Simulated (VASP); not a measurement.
Input of a VASP 6.6.1 run:

INCAR

```
  ALGO = Normal
  EDIFF = 1E-6
  EDIFFG = -0.005
  ENCUT = 600
  GGA = PE
  IBRION = 2
  ISIF = 3
  ISMEAR = -1
  LASPH = True
  LCHARG = False
  LREAL = False
  LWAVE = False
  NELM = 100
  NSW = 32
  PREC = Accurate
  PSTRESS = 660.0
  SIGMA = 0.05
```

File KPOINTS:

```
k-points
0
Gamma
  18 18 18
```

POSCAR

```
Se
1.0
   -1.5133626839      1.5133626839      1.5133626839
    1.5133626839     -1.5133626839      1.5133626839
    1.5133626839      1.5133626839     -1.5133626839
Se
1
Direct
    0.0000000000      0.0000000000      0.0000000000
```

Potentials or basis: VASP PAW PBE potentials, release 64 (Se).

Run with:

```sh
$ cat potpaw_PBE.64/Se/POTCAR > POTCAR
$ mpirun -np 1 vasp_std > vasp.out
```

Task: Estimate the band gap on the k mesh.

Result: Zero (bands 3 and 4 overlap by 10.85 eV).

Task: Predict the space group after relaxing (to 0.1 Å).

Result: Im-3m (No. 229).

Task: Predict the relaxed cell.

Result: a = 2.623 Å, b = 2.623 Å, c = 2.623 Å, α = 109.47°, β = 109.47°, γ = 109.47°.

Task: What does it give for the relaxed volume?

Result: 13.89 Å³/atom.

The path:
| step | energy change (eV) | largest force (eV/Å) | pressure (GPa) | volume (Å³) |
| --- | --- | --- | --- | --- |
| 1 | 0.0000 | 0.0000 | 66.56 | 13.86 |
| 2 | -0.0401 | 0.0000 | 64.30 | 13.96 |
| 3 | -0.0096 | 0.0000 | 65.99 | 13.89 |

Caveat: the cell is relaxed towards a set pressure, so the run minimises the enthalpy, not the energy.

Run time: the PBE cell relaxation behind this needed 26 s (wall time) on one MPI rank of Intel Xeon Platinum 8259CL (Skylake/Cascade Lake). The host was shared with other jobs, which can slow a run.
